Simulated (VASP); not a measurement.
Wanted: the native input for a VASP 6.6.1 run.

| Property | Result |
| --- | --- |
| Task | single point |
| Functional | PBEsol |
| Potentials or basis | VASP PAW PBE potentials, release 64 (Co, Sn_d) |
| Cutoff | 520 eV |
| k mesh | 8 × 8 × 8 |
| Occupations | gaussian, width 0.1 eV |
| Spin | no spin polarisation |
| Dipole correction | no |
| Further INCAR settings | ALGO = Fast; EDIFF = 1e-06; NBANDS = 46 |

The structure of CoSn2 lies in POSCAR:

```
CoSn2
1.0
   -3.1397850743      3.1397850743      2.6987583025
    3.1397850743     -3.1397850743      2.6987583025
    3.1397850743      3.1397850743     -2.6987583025
Co Sn
2 4
Direct
    0.2500000000      0.2500000000      0.0000000000
    0.7500000000      0.7500000000      0.0000000000
    0.6663276329      0.1663276329      0.8326552658
    0.1663276329      0.3336723671      0.5000000000
    0.3336723671      0.8336723671      0.1673447342
    0.8336723671      0.6663276329      0.5000000000
```

These files were run (other wordings do the same):

INCAR

```
SYSTEM = CoSn2
PREC = Accurate
ENCUT = 520
EDIFF = 1E-6
ISMEAR = 0
SIGMA = 0.1
LREAL = .FALSE.
LASPH = .TRUE.
NELM = 80
ALGO = Fast
ISIF = 2
LWAVE = .FALSE.
LCHARG = .FALSE.
GGA = PS
NBANDS = 46
```

KPOINTS

```
Automatic mesh
0
G
  8 8 8
  0 0 0
```

Potentials or basis: VASP PAW PBE potentials, release 64 (Co, Sn_d).

The run is started by

```console
$ cat potpaw_PBE.64/Co/POTCAR potpaw_PBE.64/Sn_d/POTCAR > POTCAR
$ mpirun -np 1 vasp_std > vasp.out
```

It gave:

* Pressure: 0.0 GPa
* Largest force: 0.004 eV/Å
* Band gap on the k mesh: zero (bands 37 and 38 overlap by 1.65 eV)

Caveat: the PAW data sets were made with another functional, which shifts forces and pressure a little; spin-orbit coupling is left out, which moves the levels of the heavy elements; the run has no spin polarisation.

Wall time 3.8 min on 1 thread of AMD EPYC 9R45 96-Core Processor (Zen 5), with other jobs on the host, peak memory 0.36 GiB.
